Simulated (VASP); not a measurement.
ZnS, 2 atoms in the cell. It takes space group F-43m (No. 216, cubic). Conventional cell: a = 5.404 Å, b = 5.404 Å, c = 5.404 Å, α = 90.00°, β = 90.00°, γ = 90.00°. Within 3.1 Å of Zn (site symmetry -43m) lie 4 S at 2.34 Å. S (site symmetry -43m) has 4 Zn at 2.34 Å within 3.1 Å. 

```yaml
Program: VASP 6.6.1
Task: relaxation of cell and atoms
Functional: PBE
Potentials_or_basis: VASP PAW PBE potentials, release 64 (Zn, S)
Cutoff: 500 eV
k_mesh: 12 × 12 × 12
Occupations: gaussian, width 0.02 eV
Spin: no spin polarisation
Dipole_correction: no
Further_INCAR_settings: ALGO = Normal; EDIFF = 1e-07; IBRION = 2; EDIFFG = -0.002; NSW = 100; ISIF = 3
```

Potentials or basis: VASP PAW PBE potentials, release 64 (Zn, S).

Command:

```bash
$ cat potpaw_PBE.64/Zn/POTCAR potpaw_PBE.64/S/POTCAR > POTCAR
$ mpirun -np 1 vasp_std > vasp.out
```

Hardware: 1 thread of Intel Xeon 8481C, with other jobs on the host.

**Question.** Estimate the wall time of this run.

**Answer.** It took 110 s on 1 thread of Intel Xeon 8481C, with other jobs on the host, peak memory 0.18 GiB. Counts: scf iterations 30, k points 72, ion steps 3.
